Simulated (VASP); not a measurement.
# SrGa15O24 (a cell with a defect) in VASP: single point with PBE

Aim: the single point of SrGa15O24 (a cell with a defect) with PBE.

Everything below comes from runs of VASP 6.6.1. Logs are shortened: lines on timing, memory, paths and dates and some standing lists are left out, and cuts for length are marked.

### Step 1. The cell of the first run

The cell holds a defect, 40 atoms: a = 5.399 Å, b = 10.798 Å, c = 10.798 Å, α = 55.86°, β = 55.86°, γ = 55.86°.

### Step 2. Single point, PBE

File INCAR:

```
SYSTEM = SrGa15O24
  ALGO = Normal
  EDIFF = 1E-6
  ENCUT = 520
  GGA = PE
  GGA_COMPAT = .FALSE.
  ISIF = 2
  ISMEAR = -1
  LASPH = .TRUE.
  LCHARG = .FALSE.
  LREAL = Auto
  LWAVE = .FALSE.
  NBANDS = 200
  NELECT = 350.0
  NELM = 120
  PREC = Accurate
  SIGMA = 0.01
```

File KPOINTS:

```
Automatic mesh
0
Gamma
  2 2 2
  0.5 0.5 0.5
```

File POSCAR:

```
SrGa15O24
1.0
    2.5289754451      1.4601046709      4.5413080054
   -5.0579508901      2.9202093417      9.0826160107
    0.0000000000     -5.8404185822      9.0826160433
Sr Ga O
1 15 24
Direct
    0.8923076715      0.4427881006      0.4418094656
    0.6696425221      0.3222760904      0.3250810078
    0.1469852327      0.0769376717      0.0685436397
    0.3530669982      0.1812794680      0.1759547017
    0.8389157161      0.4325316389      0.9341837042
    0.6388096936      0.3170795962      0.8305090026
    0.1610139154      0.0651463519      0.5724703324
    0.3744621546      0.1747155348      0.6737005325
    0.8645272853      0.9300636956      0.4231322323
    0.6305064149      0.8347154853      0.3174301364
    0.1329465273      0.5790241375      0.0699272480
    0.3430332536      0.6844628794      0.1757142402
    0.8564709029      0.9294459966      0.9252678558
    0.6421994839      0.8220044126      0.8210107739
    0.1328956872      0.5713233519      0.5770876317
    0.3492694059      0.6738761787      0.6841434663
    0.7464958468      0.2256732168      0.0260111743
    0.4533907027      0.0244570705      0.3707454391
    0.0577813371      0.3781651976      0.2108656930
    0.3368876991      0.2360449645      0.4768435618
    0.9589120391      0.1246130135      0.2739624309
    0.5408816752      0.4733455348      0.1316247439
    0.7725158021      0.2089773446      0.5310860140
    0.4472599125      0.0285515894      0.8721453105
    0.0414874329      0.3734237677      0.7168312810
    0.2373546228      0.2773574987      0.9731949100
    0.9477588652      0.1245064305      0.7761266583
    0.4740098236      0.4759354631      0.6638713851
    0.7391809517      0.7273402594      0.0235426140
    0.4034706453      0.5273398453      0.3780707672
    0.0583570126      0.8831753954      0.2208433287
    0.2512338690      0.7735389999      0.4713002501
    0.9392554935      0.6697223953      0.2359124187
    0.5534961568      0.9836053895      0.1165111019
    0.7467972447      0.7138096872      0.5230813187
    0.4402361640      0.5273124105      0.8814999665
    0.0527264501      0.8716157224      0.7223104107
    0.2529301261      0.7843205271      0.9604921669
    0.9185689121      0.6273483314      0.7816165788
    0.5655359397      0.9530785969      0.6262148585
```

Potentials or basis: VASP PAW PBE potentials, release 64 (Sr_sv, Ga_d, O).

Command:

```bash
cat potpaw_PBE.64/Sr_sv/POTCAR potpaw_PBE.64/Ga_d/POTCAR potpaw_PBE.64/O/POTCAR > POTCAR
mpirun -np 1 vasp_std > vasp.out
```

OUTCAR:

```text
SYSTEM = SrGa15O24
   EDIFF = 1E-6
   ENCUT = 520
   GGA = PE
   ISIF = 2
   ISMEAR = -1
   LASPH = .TRUE.
   LREAL = Auto
   NELECT = 350.0
   NELM = 120
   PREC = Accurate

 ion  position               nearest neighbor table
   1  0.892  0.443  0.442-  20 2.22  28 2.23  33 2.23  23 2.47  19 2.50  30 2.63  30 2.99  35 3.08
                            25 3.09  11 3.10   7 3.15   2 3.17  15 3.17  22 3.24   6 3.25   2 3.27
   2  0.670  0.322  0.325-  20 1.91  21 1.98  19 1.99  22 2.01  30 2.06  23 2.08   4 2.88   1 3.17
                             1 3.27
   3  0.147  0.077  0.069-  31 1.92  24 1.96  17 1.96  26 2.03  34 2.08  21 2.09   4 2.86
   4  0.353  0.181  0.176-  19 1.90  17 1.94  18 1.96  21 2.06  34 2.07  26 2.13   3 2.86   2 2.88
                             6 2.90  10 2.91   1 3.95
   5  0.839  0.433  0.934-  39 1.91  22 1.93  26 1.95  36 2.06  17 2.11  25 2.26   6 2.90
   6  0.639  0.317  0.831-  28 1.90  26 1.95  27 1.96  17 2.04  25 2.06  36 2.15   4 2.90   5 2.90
                             1 3.25
   7  0.161  0.065  0.572-  23 1.90  37 1.96  18 1.97  20 2.03  40 2.06  27 2.12   8 2.88   1 3.15

   8  0.374  0.175  0.674-  23 1.91  24 1.92  20 1.94  25 1.98  27 2.17  40 2.25   7 2.88   1 3.49
                             1 3.94
   9  0.865  0.930  0.423-  40 1.91  21 1.94  32 1.94  31 2.05  18 2.12  35 2.26  10 2.89
  10  0.631  0.835  0.317-  33 1.87  34 1.95  32 1.96  18 1.99  35 2.10  31 2.18   9 2.89   4 2.91
                             1 3.28
  11  0.133  0.579  0.070-  36 1.91  19 1.94  29 1.95  33 2.00  38 2.13  22 2.14  12 2.87   1 3.10
[... 16 lines left out ...]
  24  0.447  0.029  0.872-   8 1.92   3 1.96  13 2.11  14 2.12
  25  0.041  0.373  0.717-  15 1.95   8 1.98   6 2.06   5 2.26   1 3.09
  26  0.237  0.277  0.973-   5 1.95   6 1.95   3 2.03   4 2.13
  27  0.948  0.125  0.776-  13 1.93   6 1.96   7 2.12   8 2.17   1 3.33
  28  0.474  0.476  0.664-   6 1.90  16 1.95  15 2.01   1 2.23
  29  0.739  0.727  0.024-  12 1.95  11 1.95  14 2.07  13 2.12
  30  0.403  0.527  0.378-  12 1.94  15 1.95   2 2.06   1 2.63   1 2.99
  31  0.058  0.883  0.221-   3 1.92  12 1.96   9 2.05  10 2.18
  32  0.251  0.774  0.471-   9 1.94  10 1.96  15 2.10  16 2.16   1 3.32
  33  0.939  0.670  0.236-  10 1.87  12 1.97  11 2.00   1 2.23
  34  0.553  0.984  0.117-  13 1.94  10 1.95   4 2.07   3 2.08
  35  0.747  0.714  0.523-  15 1.95  16 1.96  10 2.10   9 2.26   1 3.08
  36  0.440  0.527  0.881-  11 1.91  16 1.95   5 2.06   6 2.15
  37  0.053  0.872  0.722-  16 1.92   7 1.96  14 2.09  13 2.12
  38  0.253  0.784  0.960-  14 1.89  13 1.91  11 2.13  12 2.16
  39  0.919  0.627  0.782-  14 1.90   5 1.91  15 2.10  16 2.18
  40  0.566  0.953  0.626-  14 1.89   9 1.91   7 2.06   8 2.25

  LATTYP: Found a base centered monoclinic cell.
 ALAT       =    14.7964817519
 B/A-ratio  =     0.6836693986
 C/A-ratio  =     0.3648959281
 COS(beta)  =    -0.0893300005

  Lattice vectors:

 A1 = (   7.5869263352,  -1.4601046708,  -4.5413080053)
 A2 = (   2.5289754451,   7.3005232531,  -4.5413080379)
 A3 = (   2.5289754451,   1.4601046709,   4.5413080054)

Analysis of symmetry for initial positions (statically):
=====================================================================
 Subroutine PRICEL returns:
 Original cell was already a primitive cell.

 Routine SETGRP: Setting up the symmetry group for a
 base centered monoclinic supercell.

 Subroutine GETGRP returns: Found  1 space group operations
 (whereof  1 operations were pure point group operations)
 out of a pool of  4 trial point group operations.

The static configuration has the point symmetry C_1 .

Analysis of symmetry for dynamics (positions and initial velocities):
=====================================================================
 Subroutine PRICEL returns:
 Original cell was already a primitive cell.

 Routine SETGRP: Setting up the symmetry group for a
 base centered monoclinic supercell.

 Subroutine GETGRP returns: Found  1 space group operations
 (whereof  1 operations were pure point group operations)
 out of a pool of  4 trial point group operations.

The dynamic configuration has the point symmetry C_1 .

 Subroutine INISYM returns: Found  1 space group operations
 (whereof  1 operations are pure point group operations),
 and found     1 'primitive' translations

----------------------------------------------------------------------------------------

                                     Primitive cell

  volume of cell :     402.4582

  direct lattice vectors                    reciprocal lattice vectors
     2.528975445  1.460104671  4.541308005     0.197708523  0.114147069  0.073400291
    -5.057950890  2.920209342  9.082616011    -0.098854262  0.057073535  0.036700146
     0.000000000 -5.840418582  9.082616043     0.000000000 -0.114147069  0.036700146

  length of vectors
     5.399175942 10.798351884 10.798351884     0.239803704  0.119901852  0.119901852

  position of ions in fractional coordinates (direct lattice)
     0.892307671  0.442788101  0.441809466
     0.669642522  0.322276090  0.325081008
     0.146985233  0.076937672  0.068543640
     0.353066998  0.181279468  0.175954702
     0.838915716  0.432531639  0.934183704
     0.638809694  0.317079596  0.830509003
[... 32 lines left out ...]
     0.918568912  0.627348331  0.781616579
     0.565535940  0.953078597  0.626214858

  ion indices of the primitive-cell ions
   primitive index   ion index
                 1           1
                 2           2
                 3           3
                 4           4
                 5           5
                 6           6
[... 32 lines left out ...]
                39          39
                40          40

----------------------------------------------------------------------------------------

 KPOINTS: Automatic mesh

Automatic generation of k-mesh.
 Grid dimensions read from file:
 generate k-points for:    2    2    2

 Generating k-lattice:

  Cartesian coordinates                     Fractional coordinates (reciprocal lattice)
     0.098854262  0.057073535  0.036700146     0.500000000  0.000000000  0.000000000
    -0.049427131  0.028536767  0.018350073     0.000000000  0.500000000  0.000000000
     0.000000000 -0.057073534  0.018350073     0.000000000  0.000000000  0.500000000

  Length of vectors
     0.119901852  0.059950926  0.059950926

  Shift w.r.t. Gamma in fractional coordinates (k-lattice)
     0.500000000  0.500000000  0.500000000

 Subroutine IBZKPT returns following result:
 ===========================================

 Found      4 irreducible k-points:

 Following reciprocal coordinates:
            Coordinates               Weight
  0.250000  0.250000  0.250000      2.000000
 -0.250000  0.250000  0.250000      2.000000
  0.250000 -0.250000  0.250000      2.000000
 -0.250000 -0.250000  0.250000      2.000000
   k-points           NKPTS =      4   k-points in BZ     NKDIM =      4   number of bands    NBANDS=    200
   number of dos      NEDOS =    301   number of ions     NIONS =     40
   total plane-waves  NPLWV = 256000
   dimension x,y,z NGX =    40 NGY =   80 NGZ =   80
   dimension x,y,z NGXF=    80 NGYF=  160 NGZF=  160
   ions per type =               1  15  24
   NGX,Y,Z   is equivalent  to a cutoff of  12.32, 12.32, 12.32 a.u.
   NGXF,Y,Z  is equivalent  to a cutoff of  24.63, 24.63, 24.63 a.u.
 SYSTEM =  SrGa15O24
   PREC   = accura    normal or accurate (medium, high low for compatibility)
   ISTART =      0    job   : 0-new  1-cont  2-samecut
   ICHARG =      2    charge: 1-file 2-atom 10-const
   ISPIN  =      1    spin polarized calculation?
   LNONCOLLINEAR =      F non collinear calculations
   LSORBIT =      F    spin-orbit coupling
   LASPH  =      T    aspherical Exc in radial PAW
   ENCUT  =  520.0 eV  38.22 Ry    6.18 a.u.  10.04 20.08 20.08*2*pi/ulx,y,z
   NELM   =    120;   NELMIN=  2; NELMDL= -5     # of ELM steps
   EDIFF  = 0.1E-05   stopping-criterion for ELM
   LREAL  =      T    real-space projection
   EDIFFG = 0.1E-04   stopping-criterion for IOM
   NSW    =      0    number of steps for IOM
   IBRION =     -1    ionic relax: 0-MD 1-quasi-New 2-CG
   NFREE  =      0    steps in history (QN), initial steepest desc. (CG)
   ISIF   =      2    stress and relaxation
   ISYM   =      2    0-nonsym 1-usesym 2-fastsym
   POTIM  = 0.5000    time-step for ionic-motion
   TEBEG  =    0.0;   TEEND  =   0.0 temperature during run
   PSTRESS=    0.0 pullay stress
   NELECT =     350.0000    total number of electrons
   NUPDOWN=      -1.0000    fix difference up-down
   EMIN   =  10.00;   EMAX   =-10.00  energy-range for DOS
   EFERMI =   0.00;   METHOD = LEGACY
   ISMEAR =    -1;   SIGMA  =   0.01  broadening in eV -4-tet -1-fermi 0-gaus
   EFERMI_NEDOS =   21; number of points for ismear=-14 and -15
   IALGO  =     38    algorithm
   IMIX   =      4    mixing-type and parameters
     AMIX     =   0.40;   BMIX     =  1.00
     AMIX_MAG =   1.60;   BMIX_MAG =  1.00
  volume/ion in A,a.u.               =      10.06        67.90
  Fermi-wavevector in a.u.,A,eV,Ry     =   1.562634  2.952950 33.223043  2.441825
  Thomas-Fermi vector in A             =   2.665524
   LORBIT       =      0    0 simple, 1 ext, 2 COOP (PROOUT), +10 PAW based schemes
   GGA     = PE    functional components
   LHFCALC =     F    Hartree Fock is set to
   AEXX    =    0.0000 exact exchange contribution
   IVDW    =     0    specifies the selected vdW correction
   LEPSILON=     F    determine dielectric tensor
   LRPA    =     F    only Hartree local field effects (RPA)
 non-spin polarized calculation
  energy-cutoff  :      520.00
  volume of cell :      402.46
 maximum number of plane-waves:     10842
   NGX = 21   NGY = 41   NGZ = 41

 number of electron     350.0000012 magnetization

 Free energy of the ion-electron system (eV)
  ---------------------------------------------------
  ext. energy  EPLUGINS =         0.00000000
  ---------------------------------------------------
  free energy    TOTEN  =      -230.15940204 eV

  energy without entropy =     -230.15940204  energy(sigma->0) =     -230.15940204

 E-fermi :   4.7995     XC(G=0): -12.0054

 val. band max:        4.5227170874   @ k =  -0.2500   0.2500   0.2500
 cond. band min:       7.8488396500   @ k =   0.2500   0.2500   0.2500
 fundamental gap:      3.3261225625
 Fermi energy:         4.7995343332

 k-point     1 :       0.2500    0.2500    0.2500
  band No.  band energies     occupation
      1     -26.7015      2.00000
      2     -14.4838      2.00000
      3     -13.8233      2.00000
      4     -13.7662      2.00000
      5     -13.7278      2.00000
      6     -13.6698      2.00000
[... 749 lines left out ...]
    186      11.2069      0.00000
    187      11.3531      0.00000
 [bands above 187 left out]

------------------------ aborting loop because EDIFF is reached ----------------------------------------

  FORCE on cell =-STRESS in cart. coord.  units (eV):
  Direction    XX          YY          ZZ          XY          YZ          ZX
  --------------------------------------------------------------------------------------
  -------------------------------------------------------------------------------------
  Total       35.1666303     35.8060194     25.7455047     -0.0306693     -0.1873795     -0.4258954
  in kB      139.9975835    142.5429777    102.4922892     -0.1220940     -0.7459535     -1.6954802
  external PRESSURE =     128.3442835 kB  Pullay stress =       0.0000000 kB

 VOLUME and BASIS-vectors are now :
 -----------------------------------------------------------------------------
  energy-cutoff  :      520.00
  volume of cell :      402.46
      direct lattice vectors                 reciprocal lattice vectors
     2.528975445  1.460104671  4.541308005     0.197708523  0.114147069  0.073400291
    -5.057950890  2.920209342  9.082616011    -0.098854262  0.057073535  0.036700146
     0.000000000 -5.840418582  9.082616043     0.000000000 -0.114147069  0.036700146

 POSITION                                       TOTAL-FORCE (eV/Angst)
 -----------------------------------------------------------------------------------
      0.01702      0.01554     12.08670        -0.020804      0.012930      0.008882
      0.06345      0.02025      8.92075        -0.001345      0.016478     -0.007534
     -0.01742      0.03896      1.98886        -0.003718      0.000816     -0.020159
     -0.02400      0.01724      4.84801        -0.011028      0.001261      0.018096
     -0.06613     -2.96804     16.22313         0.014763      0.021026      0.005347
      0.01176     -2.99185     13.32414        -0.002487      0.008470     -0.025215
[... 32 lines left out ...]
     -0.85006     -1.39177     16.96859        -0.006529      0.000491     -0.010080
     -3.39040     -0.04843     16.91239         0.003998     -0.002285      0.010139
 -----------------------------------------------------------------------------------
    total drift:                               -0.001537     -0.005494      0.017331

  FREE ENERGIE OF THE ION-ELECTRON SYSTEM (eV)
  ---------------------------------------------------
  free  energy   TOTEN  =      -230.1594020447 eV

  energy  without entropy=     -230.1594020447  energy(sigma->0) =     -230.15940204
```

Run time: 39 min. Hardware: 1 thread of Intel Xeon 8259CL, shared host; peak memory 0.69 GiB.

Results:

```
Free energy   : -230.1594 eV
Largest force : 0.092 eV/Å
```

Forces in eV/Å, atoms in the order of the input:
```
Sr  -0.021  0.013  0.009
Ga  -0.001  0.016 -0.008
Ga  -0.004  0.001 -0.020
Ga  -0.011  0.001  0.018
Ga   0.015  0.021  0.005
Ga  -0.002  0.008 -0.025
Ga  -0.015  0.008 -0.013
Ga  -0.005  0.003  0.012
Ga   0.006 -0.023  0.012
Ga   0.014 -0.001 -0.023
Ga   0.004 -0.011 -0.005
Ga  -0.004  0.002  0.021
Ga   0.004 -0.009  0.017
Ga  -0.004  0.008 -0.017
Ga   0.005  0.010 -0.005
Ga  -0.010  0.004  0.005
O    0.000  0.025  0.002
O    0.002  0.004  0.004
O    0.003 -0.012  0.004
O    0.078 -0.036 -0.034
O    0.008  0.011 -0.008
O   -0.001 -0.017 -0.003
O    0.011  0.005  0.007
O    0.007 -0.006 -0.001
O   -0.017 -0.012  0.006
O    0.000  0.003  0.013
O    0.013  0.005  0.010
O   -0.007 -0.077 -0.019
O   -0.019  0.011  0.003
O    0.009  0.000  0.017
O   -0.005 -0.011 -0.013
O    0.001 -0.024 -0.001
O   -0.039  0.067 -0.002
O    0.003 -0.009 -0.004
O   -0.015  0.017  0.017
O    0.014  0.011  0.010
O   -0.010  0.004  0.003
O   -0.003 -0.009  0.007
O   -0.007  0.000 -0.010
O    0.004 -0.002  0.010
```

Levels at points of the mesh, in eV from the Fermi level:
```csv
k point,band 171,band 172,band 173,band 174,band 175,band 176,band 177,band 178,band 179,band 180
"(0.25, 0.25, 0.25)",-0.83,-0.74,-0.65,-0.42,-0.30,3.05,5.33,5.45,5.56,5.69
```

Caveat: the k points lie up to 0.58 Å⁻¹ apart; the cell carries a net charge on a neutralising background, which shifts energy and pressure; the cell is charged against a uniform background, so pressure and absolute levels hang on convention.
